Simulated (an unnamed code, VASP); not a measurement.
# Hf2SiOF2: VASP beside the unnamed code

Contents of INCAR:

```
SYSTEM = Hf2SiOF2
PREC = Accurate ; ENCUT = 520
EDIFF = 1E-6 ; ISMEAR = 0
SIGMA = 0.1 ; LREAL = .FALSE.
LASPH = .TRUE. ; NELM = 100
ALGO = Normal ; ISIF = 2
LWAVE = .FALSE. ; LCHARG = .FALSE.
GGA = PE ; NBANDS = 31
```

KPOINTS

```
regular mesh
0
G
  4 4 4
  0 0 0
```

File POSCAR:

```
Hf2SiOF2
1.0
    3.8660858100      0.0000000000      0.0000000000
    0.0000000000      3.8660858100      0.0000000000
    0.0000000000      0.0000000000      5.3452196400
Hf Si O F
2 1 1 2
Direct
    0.0000000000      0.5000000000      0.5000000000
    0.5000000000      0.0000000000      0.5000000000
    0.0000000000      0.0000000000      0.0000000000
    0.0000000000      0.0000000000      0.5000000000
    0.5000000000      0.5000000000      0.7753030100
    0.5000000000      0.5000000000      0.2246969900
```

Input for the unnamed code:

```yaml
crystal:
  lattice:
    - [3.86608581, 0.0, 0.0]
    - [0.0, 3.86608581, 0.0]
    - [0.0, 0.0, 5.34521964]
  atoms:
    - { symbol: Hf, position: [0.0, 0.5, 0.5] }
    - { symbol: Hf, position: [0.5, 0.0, 0.5] }
    - { symbol: Si, position: [0.0, 0.0, 0.0] }
    - { symbol: O, position: [0.0, 0.0, 0.5] }
    - { symbol: F, position: [0.5, 0.5, 0.77530301] }
    - { symbol: F, position: [0.5, 0.5, 0.22469699] }
basis:
  ecutwfc: 420
kpoints:
  mp_grid: { grid: [4, 4, 4] }
hamiltonian:
  xc: pbe
scf:
  occupations: { method: gaussian, width: 0.1 }
  lower_state_search: "off"
output:
  forces: true
  stress: true
  eigenvalues: true
```

Change from the starting cell: species swapped into the LaCr2Si2C type (P4/mmm, No. 123).

Alike in both runs: task single point; functional PBE; k mesh 4 × 4 × 4; occupations gaussian, width 0.1 eV; no spin polarisation.

|  | VASP | unnamed code |
| --- | --- | --- |
| version | VASP 6.6.1 | unnamed code |
| potentials or method | VASP PAW PBE potentials, release 64 (Hf_pv, Si, O, F) | scalar-relativistic, plane waves, PAW |
| plane-wave cutoff (eV) | 520 | 420 |
| valence electrons in the cell | 44 | 76 |

|  | VASP | unnamed code | unnamed code less VASP |
| --- | --- | --- | --- |
| gap on the k mesh at the Fermi level (eV) | none | none | - |
| rms of the force components (eV/Å) | 0.722 | 0.692 | -0.0306 |

Atom by atom the forces differ by 0.031 eV/Å (rms over components). A gap of «none» marks a metal or a gap that the smearing closes. VASP's potentials hold 44 valence electrons a cell and the unnamed code's 76, so a difference there can come from the potentials and not from the codes.

The k mesh is coarse, so the values compare programs but aren't converged. Neither program's run includes spin-orbit coupling.

Cost of the runs:

- unnamed code: 9.1 s of wall time on 1 thread of an Intel Xeon at 2.5 GHz (Skylake/Cascade Lake), started by `dft run input.yaml --threads 1 --pin off --max-ram 2560MiB --backend cpu --events-out ev --progress --plain --runs-dir out`.

Each time is that of a single run on a shared host, so it is rough. A time includes anything else that the run computed. The unnamed code was a development build. These times show the scale of the cost.
